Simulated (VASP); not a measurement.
# Al in VASP: single point with PBE

Aim: the single point of Al with PBE.

All numbers are computed with VASP 6.6.1; they aren't measurements. Logs are shortened: lines on timing, memory, paths and dates and some standing lists are left out, and cuts for length are marked.

**1. The cell of the first run**

The cell holds a slab with vacuum, 28 atoms: a = 8.591 Å, b = 8.591 Å, c = 15.677 Å, α = 90.00°, β = 90.00°, γ = 60.00°.

**2. Single point, PBE**

Contents of INCAR:

```
SYSTEM = Al
PREC = Accurate
ENCUT = 520
EDIFF = 1E-6
ISMEAR = -1
SIGMA = 0.05
LREAL = Auto
LASPH = .TRUE.
NELM = 100
ALGO = Normal
ISIF = 2
LWAVE = .FALSE.
LCHARG = .FALSE.
GGA = PE
NBANDS = 62
```

Contents of KPOINTS:

```
Automatic mesh
0
G
  2 2 1
  0 0 0
```

Contents of POSCAR:

```
Al
1.0
    8.5913470000      0.0000000000      0.0000000000
    4.2956740000      7.4403250000      0.0000000000
    0.0000000000      0.0000000000     15.6765370000
Al
28
Direct
    0.1111111000      0.1111111000      0.0637896000
    0.4444444000      0.1111111000      0.0637896000
    0.7777778000      0.1111111000      0.0637896000
    0.1111111000      0.4444444000      0.0637896000
    0.4444444000      0.4444444000      0.0637896000
    0.7777778000      0.4444444000      0.0637896000
    0.1111111000      0.7777778000      0.0637896000
    0.4444444000      0.7777778000      0.0637896000
    0.7777778000      0.7777778000      0.0637896000
   -0.1082743602      0.2207323408      0.2151603658
    0.2247199709      0.2214027718      0.2159670236
    0.5606231497      0.2204293536      0.2177641468
   -0.1096864836      0.5569737256      0.2138778332
    0.2288945739      0.5522206268      0.2154862862
    0.5606223869      0.5523225631      0.2176925208
   -0.1096901065      0.8860739242      0.2139822697
    0.2246860381      0.8871579391      0.2160853514
    0.5534917505      0.8899338297      0.2147505527
    0.0023627750     -0.0252618804      0.3616921529
    0.3122851710      0.0104774408      0.3772089030
    0.6559859313     -0.0010789113      0.3690391320
    0.0024436607      0.3559983091      0.3613642378
    0.3432245197      0.3333568834      0.3691376322
    0.6852343730      0.3240159640      0.3750311214
    0.0008141915      0.6661639625      0.3674584040
    0.3433923581      0.6564766940      0.3690981403
    0.6561524953      0.6782102968      0.3689800204
   -0.0185521431      0.1761978044      0.4924055795
```

Potentials or basis: VASP PAW PBE potentials, release 64 (Al).

Run with:

```
$ cat potpaw_PBE.64/Al/POTCAR > POTCAR
$ mpirun -np 1 vasp_std > vasp.out
```

OUTCAR:

```text
SYSTEM = Al
   PREC = Accurate
   ENCUT = 520
   EDIFF = 1E-6
   ISMEAR = -1
   LREAL = Auto
   LASPH = .TRUE.
   NELM = 100
   ISIF = 2
   GGA = PE

 ion  position               nearest neighbor table
   1  0.111  0.111  0.064-   6 2.86   8 2.86   2 2.86   3 2.86   7 2.86   4 2.86  10 2.88  11 2.91
                            17 2.91
   2  0.444  0.111  0.064-   4 2.86   1 2.86   5 2.86   8 2.86   9 2.86   3 2.86  18 2.88  11 2.89
                            12 2.94
   3  0.778  0.111  0.064-   7 2.86   1 2.86   6 2.86   9 2.86   5 2.86   2 2.86  16 2.89  10 2.90
                            12 2.90
   4  0.111  0.444  0.064-   2 2.86   5 2.86   6 2.86   1 2.86   9 2.86   7 2.86  13 2.87  11 2.91
                            14 2.91
   5  0.444  0.444  0.064-   4 2.86   2 2.86   3 2.86   7 2.86   6 2.86   8 2.86  14 2.87  15 2.93
                            12 2.93
   6  0.778  0.444  0.064-   1 2.86   4 2.86   3 2.86   8 2.86   5 2.86   9 2.86  13 2.89  10 2.90
                            15 2.90
   7  0.111  0.778  0.064-   3 2.86   8 2.86   9 2.86   1 2.86   5 2.86   4 2.86  16 2.87  17 2.91
                            14 2.91
   8  0.444  0.778  0.064-   1 2.86   7 2.86   2 2.86   6 2.86   9 2.86   5 2.86  18 2.88  17 2.89
                            15 2.94
   9  0.778  0.778  0.064-   7 2.86   3 2.86   2 2.86   4 2.86   8 2.86   6 2.86  13 2.87  16 2.87
[... 22 lines left out ...]
                            28 3.05  18 3.12
  21  0.656  0.999  0.369-  27 2.75  23 2.78  19 2.88  18 2.89  12 2.89  20 2.91  25 2.91  24 2.93
                            16 2.99
  22  0.002  0.356  0.361-  28 2.63  25 2.66  13 2.76  11 2.82  23 2.84  20 2.84  27 2.88  24 2.88
                            10 2.93  19 3.28
  23  0.343  0.333  0.369-  26 2.78  21 2.78  22 2.84  12 2.87  24 2.90  25 2.90  14 2.91  20 2.92
                            11 2.95
  24  0.685  0.324  0.375-  28 2.87  19 2.88  22 2.88  26 2.90  23 2.90  27 2.93  21 2.93  10 2.94
                            12 2.99  15 3.00
  25  0.001  0.666  0.367-  19 2.66  22 2.66  23 2.90  26 2.90  16 2.91  13 2.91  27 2.91  21 2.91
                            14 2.92
  26  0.343  0.656  0.369-  23 2.78  27 2.79  19 2.84  15 2.87  24 2.90  25 2.90  14 2.91  20 2.92
                            17 2.95
  27  0.656  0.678  0.369-  21 2.75  26 2.79  22 2.88  18 2.89  15 2.89  20 2.91  25 2.91  24 2.93
                            13 2.99
  28  0.981  0.176  0.492-  19 2.63  22 2.63  24 2.87  20 3.05

  LATTYP: Found a hexagonal cell.
 ALAT       =     8.5913474624
 C/A-ratio  =     1.8246889756

  Lattice vectors:

 A1 = (  -4.2956740000,  -7.4403250000,   0.0000000000)
 A2 = (   8.5913470000,   0.0000000000,   0.0000000000)
 A3 = (   0.0000000000,   0.0000000000,  15.6765370000)

Analysis of symmetry for initial positions (statically):
=====================================================================
 Subroutine PRICEL returns:
 Original cell was already a primitive cell.

 Routine SETGRP: Setting up the symmetry group for a
 hexagonal supercell.

[... 164 lines left out ...]
   ISMEAR =    -1;   SIGMA  =   0.05  broadening in eV -4-tet -1-fermi 0-gaus
   EFERMI_NEDOS =   21; number of points for ismear=-14 and -15
   IALGO  =     38    algorithm
   IMIX   =      4    mixing-type and parameters
     AMIX     =   0.40;   BMIX     =  1.00
     AMIX_MAG =   1.60;   BMIX_MAG =  1.00
  volume/ion in A,a.u.               =      35.79       241.51
  Fermi-wavevector in a.u.,A,eV,Ry     =   0.716474  1.353939  6.984338  0.513334
  Thomas-Fermi vector in A             =   1.804903
   LORBIT       =      0    0 simple, 1 ext, 2 COOP (PROOUT), +10 PAW based schemes
   GGA     = PE    functional components
   LHFCALC =     F    Hartree Fock is set to
   AEXX    =    0.0000 exact exchange contribution
   IVDW    =     0    specifies the selected vdW correction
   LEPSILON=     F    determine dielectric tensor
   LRPA    =     F    only Hartree local field effects (RPA)
 non-spin polarized calculation
  energy-cutoff  :      520.00
  volume of cell :     1002.08
 maximum number of plane-waves:     26988
 NGX is ok and might be reduce to    64

 number of electron      84.0000000 magnetization

 Free energy of the ion-electron system (eV)
  ---------------------------------------------------
  ext. energy  EPLUGINS =         0.00000000
  ---------------------------------------------------
  free energy    TOTEN  =       -98.46991544 eV

  energy without entropy =      -98.32824365  energy(sigma->0) =      -98.39907954

 E-fermi :   1.3413     XC(G=0):  -5.9481

 val. band max:        1.3337818047   @ k =   0.5000   0.0000   0.0000
 cond. band min:       1.3612457130   @ k =   0.5000   0.0000   0.0000
 fundamental gap:      0.0274639084
 Fermi energy:         1.3413280859

 k-point     1 :       0.0000    0.0000    0.0000
  band No.  band energies     occupation
      1      -8.8450      2.00000
      2      -7.2267      2.00000
      3      -6.2744      2.00000
      4      -6.2279      2.00000
      5      -6.2190      2.00000
      6      -6.1992      2.00000
[... 217 lines left out ...]
     53       3.2878      0.00000
     54       3.3364      0.00000
 [bands above 54 left out]

------------------------ aborting loop because EDIFF is reached ----------------------------------------

  FORCE on cell =-STRESS in cart. coord.  units (eV):
  Direction    XX          YY          ZZ          XY          YZ          ZX
  --------------------------------------------------------------------------------------
  -------------------------------------------------------------------------------------
  Total      -11.5232498    -12.3089278     -0.0025858     -0.6868851      0.0415389     -0.0631948
  in kB      -18.4239293    -19.6801093     -0.0041342     -1.0982251      0.0664144     -0.1010389
  external PRESSURE =     -12.7027243 kB  Pullay stress =       0.0000000 kB

 VOLUME and BASIS-vectors are now :
 -----------------------------------------------------------------------------
  energy-cutoff  :      520.00
  volume of cell :     1002.08
      direct lattice vectors                 reciprocal lattice vectors
     8.591347000  0.000000000  0.000000000     0.116396183 -0.067201373  0.000000000
     4.295674000  7.440325000  0.000000000     0.000000000  0.134402731  0.000000000
     0.000000000  0.000000000 15.676537000     0.000000000  0.000000000  0.063789598

 POSITION                                       TOTAL-FORCE (eV/Angst)
 -----------------------------------------------------------------------------------
      1.43189      0.82670      1.00000        -0.048208      0.028924      0.025301
      4.29567      0.82670      1.00000        -0.038797     -0.034276      0.032609
      7.15946      0.82670      1.00000         0.013951      0.064825     -0.010282
      2.86378      3.30681      1.00000         0.020298     -0.042668     -0.033640
      5.72756      3.30681      1.00000         0.054381     -0.031865      0.030687
      8.59135      3.30681      1.00000        -0.047740     -0.047621     -0.013240
[... 20 lines left out ...]
      8.55060      5.04611      5.78433         0.002656     -0.006273      0.003471
      9.18885      1.31097      7.71921        -0.004436      0.004881      0.013782
 -----------------------------------------------------------------------------------
    total drift:                               -0.004516     -0.003906      0.011373

  FREE ENERGIE OF THE ION-ELECTRON SYSTEM (eV)
  ---------------------------------------------------
  free  energy   TOTEN  =       -98.4699154367 eV

  energy  without entropy=      -98.3282436503  energy(sigma->0) =      -98.39907954
```

OSZICAR:

```text
N       E                     dE             d eps       ncg     rms          rms(c)
DAV:   1     0.227457348449E+03    0.22746E+03   -0.26371E+04   496   0.998E+02
DAV:   2    -0.831307207163E+02   -0.31059E+03   -0.29565E+03   622   0.157E+02
DAV:   3    -0.102262559917E+03   -0.19132E+02   -0.18362E+02   664   0.355E+01
[... 12 lines left out ...]
DAV:  16    -0.984697101043E+02   -0.29130E-03   -0.37177E-05   608   0.242E-02    0.938E-03
DAV:  17    -0.984699091583E+02   -0.19905E-03   -0.35454E-05   564   0.167E-02    0.212E-03
DAV:  18    -0.984699138441E+02   -0.46858E-05   -0.29875E-06   488   0.489E-03    0.108E-03
DAV:  19    -0.984699152964E+02   -0.14523E-05   -0.58593E-07   432   0.227E-03    0.385E-04
DAV:  20    -0.984699154367E+02   -0.14027E-06   -0.95060E-08   360   0.112E-03
   1 F= -.98469915E+02 E0= -.98399080E+02  d E =-.141672E+00
```

Wall time 12 min (1 thread of Intel Xeon 8259CL, shared host); peak memory 0.91 GiB.

What came out:

```
Free energy            : -98.4699 eV
Largest force          : 0.072 eV/Å
Band gap on the k mesh : zero (bands 42 and 43 overlap by 0.15 eV)
```

Forces in eV/Å, atoms in the order of the input:
```
Al  -0.048  0.029  0.025
Al  -0.039 -0.034  0.033
Al   0.014  0.065 -0.010
Al   0.020 -0.043 -0.034
Al   0.054 -0.032  0.031
Al  -0.048 -0.048 -0.013
Al   0.047  0.003 -0.032
Al   0.008  0.053  0.032
Al   0.005  0.000 -0.072
Al   0.002  0.002  0.004
Al   0.004  0.002  0.010
Al  -0.003  0.006  0.009
Al   0.002 -0.004  0.009
Al  -0.004  0.003  0.004
Al  -0.004 -0.001  0.009
Al   0.005  0.003  0.008
Al   0.000 -0.004  0.008
Al  -0.002  0.001  0.003
Al   0.009  0.005 -0.005
Al   0.019 -0.013 -0.016
Al   0.006 -0.002  0.006
Al  -0.002 -0.010  0.004
Al  -0.007  0.000 -0.009
Al  -0.032  0.016 -0.016
Al   0.001 -0.004  0.003
Al  -0.004  0.007 -0.006
Al   0.003 -0.006  0.003
Al  -0.004  0.005  0.014
```

Levels at points of the mesh, in eV from the Fermi level:
```csv
k point,band 38,band 39,band 40,band 41,band 42,band 43,band 44,band 45,band 46,band 47
"(0.00, 0.00, 0.00)",-0.47,-0.47,-0.44,-0.23,0.09,0.12,0.22,0.26,0.27,0.28
"(0.50, 0.00, 0.00)",-0.41,-0.37,-0.24,-0.10,-0.01,0.02,0.73,0.97,1.24,1.35
"(0.50, 0.50, 0.00)",-0.50,-0.19,-0.14,-0.13,-0.10,-0.06,0.81,0.98,1.25,1.28
"(0.00, 0.50, 0.00)",-0.50,-0.19,-0.14,-0.13,-0.10,-0.06,0.81,0.98,1.25,1.28
```

Caveat: the k points lie up to 0.42 Å⁻¹ apart; there is no dipole correction, which matters where the two faces differ.

The gap in the log of VASP goes by the Fermi energy; the results here count the filled bands.